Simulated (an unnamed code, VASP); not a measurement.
## Ir: VASP beside the unnamed code

File INCAR:

```
SYSTEM = Ir
PREC = Accurate ; ENCUT = 520
EDIFF = 1E-6 ; ISMEAR = -1
SIGMA = 0.1 ; LREAL = .FALSE.
LASPH = .TRUE. ; NELM = 100
ALGO = Normal ; ISIF = 2
LWAVE = .FALSE. ; LCHARG = .FALSE.
LDIPOL = .TRUE. ; IDIPOL = 3
DIPOL = 0.5 0.5 0.500 ; GGA = PE
NBANDS = 30
```

The input KPOINTS:

```
regular mesh
0
G
  15 15 1
  0 0 0
```

File POSCAR:

```
Ir
1.0
    2.7380282313      0.0000000000      0.0000000000
   -1.3690141156      2.3712020046      0.0000000000
    0.0000000000      0.0000000000     24.9424000000
Ir
5
Direct
    0.8333333330      0.1666666670      0.3207397294
    0.1666666670      0.8333333330      0.4103698644
    0.5000000000      0.5000000000      0.5000000000
    0.8333333330      0.1666666670      0.5896301356
    0.1666666670      0.8333333330      0.6792602706
```

Input for the unnamed code:

```yaml
crystal:
  lattice:
    - [2.7380282313, 0.0, 0.0]
    - [-1.3690141156, 2.3712020046, 0.0]
    - [0.0, 0.0, 24.9424]
  atoms:
    - { symbol: Ir, position: [0.833333333, 0.166666667, 0.3207397294] }
    - { symbol: Ir, position: [0.166666667, 0.833333333, 0.4103698644] }
    - { symbol: Ir, position: [0.5, 0.5, 0.5] }
    - { symbol: Ir, position: [0.833333333, 0.166666667, 0.5896301356] }
    - { symbol: Ir, position: [0.166666667, 0.833333333, 0.6792602706] }
kpoints:
  mp_grid: { grid: [15, 15, 1] }
scf:
  occupations: { method: fermi_dirac, width: 0.1 }
hamiltonian:
  xc: pbe
  pseudopotentials: { kind: all_electron, lapw: { basis_error: 0.001 } }
output:
  forces: true
  stress: true
  eigenvalues: true
  populations: true
  dos: { projected: true, de: 0.2, e_range: [-14, 8] }
efield:
  axis: 3
  amplitude: 0
  dipole_correction: true
```

Alike in both runs: task single point; functional PBE; k mesh 15 × 15 × 1; occupations fermi-dirac, width 0.1 eV; no spin polarisation.

|  | VASP | unnamed code |
| --- | --- | --- |
| version | VASP 6.6.1 | unnamed code |
| potentials or method | VASP PAW PBE potentials, release 64 (Ir), cutoff 520 eV | all-electron LAPW, scalar-relativistic |

```csv
,VASP,unnamed code,unnamed code less VASP
rms of the force components (eV/Å),0.195,0.202,+0.0072
```

Atom by atom the forces differ by 0.010 eV/Å (rms over components). The unnamed code ran all-electron here, and VASP with PAW potentials.

Neither program's run includes spin-orbit coupling.

How long it took:

|  | VASP | unnamed code |
| --- | --- | --- |
| wall time | not given | 62 s |
| run on | 1 core | 2 threads |
| processor | Intel Xeon 6975P-C (Granite Rapids) | AMD EPYC 9R45 (Zen 5) |
| launch command | `mpirun -np 1 vasp_std > vasp.out` | `dft run input.yaml --threads 2 --pin off --max-ram 4096MiB --backend cpu --events-out ev --progress --plain --runs-dir out` |

Each run was timed once on a host shared with other jobs, which can slow it. A run may also have computed things that aren't shown. The unnamed code was a development build.
